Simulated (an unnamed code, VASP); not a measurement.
# One calculation of N, two programs

```xyz
8
Lattice="5.5605 0.0000 0.0000 0.0000 5.5605 0.0000 0.0000 0.0000 5.5605" Properties=species:S:1:pos:R:3 pbc="T T T"
N     0.3192    0.3192    0.3192
N     2.4611    5.2414    3.0994
N     3.0994    2.4611    5.2414
N     5.2414    3.0994    2.4611
N     5.2414    5.2414    5.2414
N     3.0994    0.3192    2.4611
N     2.4611    3.0994    0.3192
N     0.3192    2.4611    3.0994
```

Alike in both runs: task relaxation of cell and atoms; functional PBE; k mesh 4 × 4 × 4; occupations gaussian, width 0.02 eV; no spin polarisation.

|  | VASP | unnamed code |
| --- | --- | --- |
| version | VASP 6.6.1 | unnamed code |
| potentials or method | VASP PAW PBE potentials, release 64 (N_h) | scalar-relativistic, plane waves, PAW |
| plane-wave cutoff (eV) | 1330 | 420 |
| valence electrons in the cell | 40 | 40 |

```csv
,VASP,unnamed code,unnamed code less VASP
"gap on the k mesh at the Fermi level, each at its own relaxed structure (eV)",7.61,7.66,+0.045
relaxed volume (Å³/atom),26.88,28.13,+1.250
relaxed length of the cell vector where the two differ most in proportion (Å),5.991,6.082,+0.0915
```

Noted on VASP's run: the volume moved by over 15 %.
